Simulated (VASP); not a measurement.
A run of VASP 6.6.1 is set up as follows.

INCAR

```
SYSTEM = C
PREC     = Accurate       ! precision mode
ENCUT    = 600            ! plane-wave cutoff, eV
EDIFF    = 1E-8           ! SCF threshold, eV
ISMEAR   = 0              ! smearing method
SIGMA    = 0.01           ! smearing width, eV
LREAL    = .False.        ! projectors in reciprocal space
LASPH    = .True.         ! aspherical terms in the spheres
NELM     = 80             ! most SCF steps
ALGO     = Normal         ! electronic algorithm
ISIF     = 3              ! what is computed and relaxed
LWAVE    = .False.        ! write WAVECAR
LCHARG   = .False.        ! write CHGCAR
GGA      = PS             ! functional
NBANDS   = 11             ! bands
IBRION   = 6              ! ionic algorithm
NFREE    = 2            
POTIM    = 0.015          ! step
NSW      = 1              ! ionic steps
```

KPOINTS

```
Automatic mesh
0
Gamma
  10 10 10
  0 0 0
```

Contents of POSCAR:

```
C
1.0
    0.0000000000      1.7679841394      1.7679841394
    1.7679841394      0.0000000000      1.7679841394
    1.7679841394      1.7679841394      0.0000000000
C
2
Direct
    0.5000000000      0.5000000000      0.5000000000
    0.7500000000      0.7500000000      0.7500000000
```

Potentials or basis: VASP PAW PBE potentials, release 64 (C).

Command:

```sh
$ cat potpaw_PBE.64/C/POTCAR > POTCAR
$ mpirun -np 1 vasp_std > vasp.out
```

(1) Estimate the elastic constants C11, C12, C44.

(2) Estimate the Voigt bulk modulus.

(3) What does it give for the highest phonon frequency at Γ?

Results:

(1) 1105, 162, 595 GPa.

(2) 476 GPa.

(3) 1330 cm⁻¹.

Pressure term: the cell is under a pressure of 7.5 GPa, the mean of the first three numbers on OUTCAR's first "in kB" line. By convention, VASP's IBRION = 6 tables give the curvature of the energy in logarithmic strain, while the moduli and stability follow from the slopes of stress against strain. In a stressed cell the two differ by the pressure in the nine constants of the upper-left block (C11, C12, …, C33). So 7.5 GPa was added to those nine, and the others, such as C44, are unchanged. That makes C11 1105 GPa in place of 1098, and the Voigt bulk modulus 476 GPa in place of 469.

Caveat: the cell is under stress, which shifts elastic constants; the PAW data sets were made with another functional, which shifts forces and pressure a little.

Cost: the PBEsol elastic-constant run behind this (2 atoms in its input) took 85 s of wall time on one MPI rank of Intel Xeon 6975P-C (Granite Rapids). The host was shared with other jobs, which can slow a run.
